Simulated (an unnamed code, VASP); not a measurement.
# BP in VASP and in the unnamed code

```
CELL_PARAMETERS angstrom
2.94100 0.00000 0.00000
-1.47050 2.54698 0.00000
0.00000 0.00000 28.00000
ATOMIC_POSITIONS crystal
B 0.33333 0.66667 0.50766
P 0.66667 0.33333 0.49234
```

Alike in both runs: task single point; functional LDA; k mesh 12 × 12 × 1; occupations gaussian, width 0.02 eV; no spin polarisation.

|  | VASP | unnamed code |
| --- | --- | --- |
| version | VASP 6.6.1 | unnamed code |
| potentials or method | VASP PAW LDA potentials, release 64 (B, P), cutoff 420 eV | scalar-relativistic, plane waves, PAW |
| valence electrons in the cell | 8 | 8 |

The unnamed code gave:

| Item | Value |
| --- | --- |
| gap on the k mesh at the Fermi level (eV) | 1.02 |
| least direct gap on the mesh (eV) | 1.02 |
| rms of the force components (eV/Å) | 0.400 |

Which values does VASP return?

gap on the k mesh at the Fermi level (eV): 1.04; least direct gap on the mesh (eV): 1.04; rms of the force components (eV/Å): 0.409.

LDA's correlation is that of Perdew and Zunger in VASP and of Perdew and Wang (1992) in the unnamed code. Atom by atom the forces differ by 0.009 eV/Å (rms over components).

How long it took:

- unnamed code: 3.1 s of wall time on 1 thread of an Intel Xeon Platinum 8375C (Ice Lake), started by `dft run input.yaml --threads 1 --pin off --max-ram 3072MiB --backend cpu --events-out ev --progress --plain --runs-dir out`.

Each time is that of a single run on a host shared with other jobs, which can slow it. A run may also have computed things that aren't shown. The unnamed code was a development build.
